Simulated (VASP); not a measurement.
Here is a VASP 6.6.1 calculation.

Contents of INCAR:

```
SYSTEM = Sc5Al3Fe3Co9
  PREC = Accurate
  ENCUT = 400
  EDIFF = 1E-6
  ISMEAR = -1
  SIGMA = 0.0827
  LREAL = Auto
  LASPH = .True.
  NELM = 120
  ALGO = Normal
  ISIF = 2
  LWAVE = .False.
  LCHARG = .True.
  GGA = PE
  LELF = .True.
  LVHAR = .True.
  NBANDS = 100
  ISYM = -1
  GGA_COMPAT = .False.
```

The input KPOINTS:

```
explicit points
1
Reciprocal
  0.25000000   0.25000000   0.25000000 1
```

Contents of POSCAR:

```
Sc5Al3Fe3Co9
1.0
    6.7732930000      0.1414810000     -0.1319230000
    0.1414810000      6.2815280000      0.1206830000
   -0.1319230000      0.1206830000      7.0232830000
Co Sc Al Fe
9 5 3 3
Direct
    0.5167203103      0.2104819494      0.2452510742
    0.7986838811      0.5771568501      0.1151404199
    0.2013032799      0.4706590446      0.9111179184
    0.4642547667      0.0824852072      0.5412828045
    0.7828539962      0.2612593377      0.4834996521
    0.2661664341      0.7325942513      0.5614063683
    0.8713777895      0.1999060574      0.0898477976
    0.3600099277      0.8681327530      0.2844993893
    0.0236889851      0.8625634879      0.0272263516
    0.5487024317      0.3107225065      0.8456195695
    0.4295573958      0.7476212237      0.9393381027
    0.9223185669      0.6787455906      0.7478187876
    0.1412455114      0.5136410136      0.2678507748
    0.5753960072      0.5685134710      0.4076059666
    0.0532970431     -0.0001211877      0.3889340257
    0.9907358936      0.1924652329      0.7571815872
    0.2260373850      0.1587649466      0.0709175894
    0.2946187479      0.3525578196      0.5725183299
    0.7259303793      0.9521208937      0.7970268474
    0.7449725023      0.8928008585      0.2160532505
```

Potentials or basis: VASP PAW PBE potentials, release 64 (Co, Sc_sv, Al, Fe).

The run is started by

```console
$ cat potpaw_PBE.64/Co/POTCAR potpaw_PBE.64/Sc_sv/POTCAR potpaw_PBE.64/Al/POTCAR potpaw_PBE.64/Fe/POTCAR > POTCAR
$ mpirun -np 1 vasp_std > vasp.out
```

**Question.** Estimate the largest force.

**Answer.** 2.433 eV/Å.

**Question.** Estimate the pressure.

**Answer.** -0.8 GPa.

**Question.** Predict the band gap on the k mesh.

**Answer.** Zero (an odd number of electrons rules out a gap without spin polarisation).

Forces in eV/Å, atoms in the order of the input:
```
Co   0.709  0.302 -1.158
Co  -0.440 -1.133 -1.179
Co  -0.852  0.441 -1.084
Co   1.114 -1.905  0.477
Co   0.103 -1.343 -0.395
Co   0.234 -0.620  1.549
Co  -0.517  0.563  0.802
Co   0.230  1.126 -0.549
Co   0.626 -0.526  0.700
Sc   1.217 -0.368  0.144
Sc   0.415  1.486  0.277
Sc   0.476 -1.462 -1.885
Sc  -1.008  0.923  0.467
Sc   0.605  0.222  0.500
Al  -0.732  0.407  0.392
Al   0.708  0.122 -0.029
Al   0.301 -1.568 -0.108
Fe  -1.519  0.439  0.661
Fe  -0.767  1.390  0.666
Fe  -0.902  1.506 -0.247
```

Caveat: the atoms stand as in a frame of molecular dynamics; the run has no spin polarisation. Spin polarisation is off, so any magnetic state and its effect on volume and gap are missing.

Timing: the PBE single point behind this (20 atoms in its input) took 2.5 min of wall time on one MPI rank of Intel Xeon Platinum 8488C (Sapphire Rapids). The host was shared with other jobs.
